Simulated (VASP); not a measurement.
The system is GaN.

```xyz
2
Lattice="0.0000 2.1085 2.1085 2.1085 0.0000 2.1085 2.1085 2.1085 0.0000" Properties=species:S:1:pos:R:3 pbc="T T T"
Ga    2.1085    2.1085    2.1085
N     0.0000    0.0000    0.0000
```

Base run:

```yaml
Program: VASP 6.6.1
Functional: PBE
Potentials_or_basis: VASP PAW PBE potentials, release 64 (Ga_d, N)
Cutoff: 600 eV
k_mesh: 10 × 10 × 10
Occupations: gaussian, width 0.01 eV
Spin: no spin polarisation
```

Its results: band gap on the k mesh 0.66 eV, indirect (least direct gap 2.83 eV); pressure 8.9 GPa.

Q: The run is repeated on the same cell with these changes: k mesh from 10 × 10 × 10 to 4 × 4 × 4. What comes out?

A: Band gap on the k mesh 0.72 eV, indirect (least direct gap 2.80 eV); pressure 8.2 GPa.

Caveats: some runs use coarse meshes.

A k mesh can miss the band edges.

Run times: of two timed runs behind this (PBE single point; inputs of 2 atoms), the shorter needed 2.5 s of wall time and the longer 5.9 s, on one MPI rank of Intel Xeon 6975P-C (Granite Rapids). The hosts were shared with other jobs.
